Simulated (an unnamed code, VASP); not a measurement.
**WSe2: VASP beside the unnamed code**

File INCAR:

```
ALGO = Normal
EDIFF = 1E-6
ENCUT = 520
GGA = PS
ISIF = 2
ISMEAR = 0
LASPH = T
LCHARG = F
LREAL = F
LWAVE = F
NBANDS = 20
NELM = 100
PREC = Accurate
SIGMA = 0.05
```

File KPOINTS:

```
k-points
0
Gamma
  12 12 2
```

The input POSCAR:

```
WSe2
1.0
    3.2702526784      0.0000000000      0.0000000000
   -1.6351263392      2.9312461627      0.0000000000
    0.0000000000      0.0000000000     16.6612169706
W Se
1 2
Direct
    0.0000000000      0.0000000000      0.0000000000
    0.3333333333      0.6666666667      0.1003992721
    0.3333333333      0.6666666667      0.8996007279
```

Input for the unnamed code:

```yaml
crystal:
  lattice:
    - [3.2702526784, 0.0, 0.0]
    - [-1.6351263392, 2.9312461627, 0.0]
    - [0.0, 0.0, 16.6612169706]
  atoms:
    - { symbol: W, position: [0.0, 0.0, 0.0] }
    - { symbol: Se, position: [0.3333333333, 0.6666666667, 0.1003992721] }
    - { symbol: Se, position: [0.3333333333, 0.6666666667, 0.8996007279] }
basis:
  ecutwfc: 420
kpoints:
  mp_grid: { grid: [12, 12, 2] }
hamiltonian:
  xc: pbesol
scf:
  occupations: { method: gaussian, width: 0.05 }
output:
  forces: true
  stress: true
  eigenvalues: true
```

Change from the starting cell: strain +0.0350 x Voigt [0, 1, 0, 0, 0, 0], atoms carried along.

Alike in both runs: task single point; functional PBEsol; k mesh 12 × 12 × 2; occupations gaussian, width 0.05 eV; no spin polarisation.

|  | VASP | unnamed code |
| --- | --- | --- |
| version | VASP 6.6.1 | unnamed code |
| potentials or method | VASP PAW PBE potentials, release 64 (W_sv, Se) | scalar-relativistic, plane waves, PAW |
| plane-wave cutoff (eV) | 520 | 420 |
| valence electrons in the cell | 26 | 46 |

|  | VASP | unnamed code | unnamed code less VASP |
| --- | --- | --- | --- |
| gap on the k mesh at the Fermi level (eV) | 1.50 | 1.51 | +0.003 |
| least direct gap on the mesh (eV) | 1.50 | 1.51 | +0.003 |
| rms of the force components (eV/Å) | 0.169 | 0.191 | +0.0218 |

VASP's potentials were made for PBE, not for PBEsol. Atom by atom the forces differ by 0.026 eV/Å (rms over components). With one functional, cell and mesh, what is left measures potentials, basis and numerics. VASP's potentials hold 26 valence electrons a cell and the unnamed code's 46, so a difference there can come from the potentials and not from the codes.

Spin-orbit coupling is off throughout.

Time and hardware:

|  | VASP | unnamed code |
| --- | --- | --- |
| wall time | not given | 37 s |
| run on | 1 core | 1 thread |
| processor | AMD EPYC 9R45 (Zen 5) | Intel Xeon at 2.5 GHz (Skylake/Cascade Lake) |
| launch command | `mpirun -np 1 vasp_std > vasp.out` | `dft run input.yaml --threads 1 --pin off --max-ram 2560MiB --backend cpu --events-out ev --progress --plain --runs-dir out` |

Each run was timed once on a shared host, so it is rough. A run may also have computed things that aren't shown. The unnamed code was a development build.
